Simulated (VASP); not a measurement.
Write the native input for VASP 6.6.1 that does the following.

```
Task                   : single point
Functional             : PBE
Potentials or basis    : VASP PAW PBE potentials, release 64 (Al, Ni)
Cutoff                 : 600 eV
k mesh                 : 18 × 18 × 18
Occupations            : gaussian, width 0.15 eV
Spin                   : no spin polarisation
Dipole correction      : no
Further INCAR settings : ALGO = Normal; EDIFF = 1e-06; NBANDS = 21
```

The structure of AlNi lies in POSCAR:

```
AlNi
1.0
   -2.8930835280      0.0000000000     -2.8930835280
    0.0000000000     -2.8930835280     -2.8930835280
   -2.8930835280     -2.8930835280      0.0000000000
Al Ni
2 2
Direct
    0.0000000000      0.0000000000      0.0000000000
    0.5000000000      0.5000000000      0.5000000000
    0.2396304411      0.2396304411      0.2603695589
    0.7603695589      0.7603695589      0.7396304411
```

This cell differs from its parent crystal: atoms displaced along a vibrational mode.

One way to write it, as run:

INCAR

```
PREC = Accurate
ENCUT = 600
EDIFF = 1E-6
ISMEAR = 0
SIGMA = 0.15
LREAL = F
LASPH = T
NELM = 120
ALGO = Normal
ISIF = 2
LWAVE = F
LCHARG = F
GGA = PE
NBANDS = 21
GGA_COMPAT = F
```

KPOINTS

```
regular mesh
0
Gamma
  18 18 18
```

Potentials or basis: VASP PAW PBE potentials, release 64 (Al, Ni).

The run is started by

```bash
$ cat potpaw_PBE.64/Al/POTCAR potpaw_PBE.64/Ni/POTCAR > POTCAR
$ mpirun -np 1 vasp_std > vasp.out
```

It gave:

```yaml
Pressure: 0.3 GPa
Largest_force: 0.355 eV/Å
Band_gap_on_the_k_mesh: zero (bands 13 and 14 overlap by 2.71 eV)
```

Caveat: the cell differs from its parent crystal (atoms displaced along a vibrational mode).

It took 13 min on 1 thread of Oxide Virtual Turin-like Processor, on a shared host, peak memory 0.59 GiB.
